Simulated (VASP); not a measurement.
The system is Ba8Li8OF22 (a cell with a defect).

```
CELL_PARAMETERS angstrom
7.91716 0.00000 0.00000
0.00000 7.91716 0.00000
0.00000 0.00000 7.91716
ATOMIC_POSITIONS crystal
Ba 0.99685 0.00077 0.99926
Ba 0.00033 0.00554 0.50383
Ba 0.00244 0.49817 0.99657
Ba 0.99643 0.50253 0.49476
Ba 0.50021 0.00572 0.00028
Ba 0.50347 0.99933 0.50009
Ba 0.49882 0.50039 0.00227
Ba 0.49959 0.50012 0.49563
Li 0.24970 0.24928 0.25386
Li 0.25433 0.25361 0.75173
Li 0.25163 0.74738 0.24718
Li 0.24990 0.74957 0.74332
Li 0.75217 0.25078 0.24889
Li 0.74737 0.25107 0.75118
Li 0.75053 0.74858 0.24581
Li 0.75140 0.74271 0.75162
F 0.24607 0.24967 0.00140
F 0.24981 0.74966 0.00237
F 0.25266 0.74969 0.49839
F 0.74957 0.24846 0.99997
F 0.75073 0.25088 0.50073
F 0.74615 0.75466 0.00173
F 0.74844 0.75019 0.50042
F 0.00350 0.25247 0.75295
F 0.00123 0.74841 0.25566
F 0.99608 0.75053 0.75045
F 0.50085 0.25412 0.25191
F 0.49758 0.24739 0.75159
F 0.49691 0.74893 0.25207
F 0.50757 0.74952 0.75245
F 0.24845 0.99943 0.24588
F 0.24954 0.99674 0.75277
F 0.25293 0.50021 0.25040
F 0.25417 0.50066 0.75712
F 0.74913 0.00125 0.25484
F 0.75100 0.00066 0.75049
F 0.75554 0.49940 0.25151
F 0.74942 0.50297 0.75015
O 0.25589 0.25008 0.49898
```

Base run:

- Program: VASP 6.6.1
- Functional: PBEsol
- Potentials or basis: VASP PAW PBE potentials, release 64 (Ba_sv, Li_sv, F, O)
- Cutoff: 650 eV
- k mesh: 1 × 1 × 1, shifted
- Occupations: fermi-dirac, width 0.05 eV
- Spin: no spin polarisation

Its results: band gap on the k mesh 1.73 eV; pressure 0.6 GPa; largest force 1.438 eV/Å.

The run is repeated on the same cell with these changes: functional from PBEsol to revPBE. What comes out?

Band gap on the k mesh 1.90 eV; pressure 7.9 GPa; largest force 1.481 eV/Å.

revPBE binds less tightly than PBEsol, so the same cell stands under more pressure.

Caveats: the PAW data sets were made with another functional, which shifts forces and pressure a little; spin-orbit coupling is left out, which moves the levels of the heavy elements.

A k mesh can miss the band edges.

Wall times with 39 atoms in the input: PBEsol single point, 17 min; revPBE single point, 21 min. They ran on one MPI rank of Intel Xeon 8481C. Launch command: `mpirun -np 1 vasp_std > vasp.out`. This isn't a like-for-like benchmark. The hosts were shared, so the times are rough.
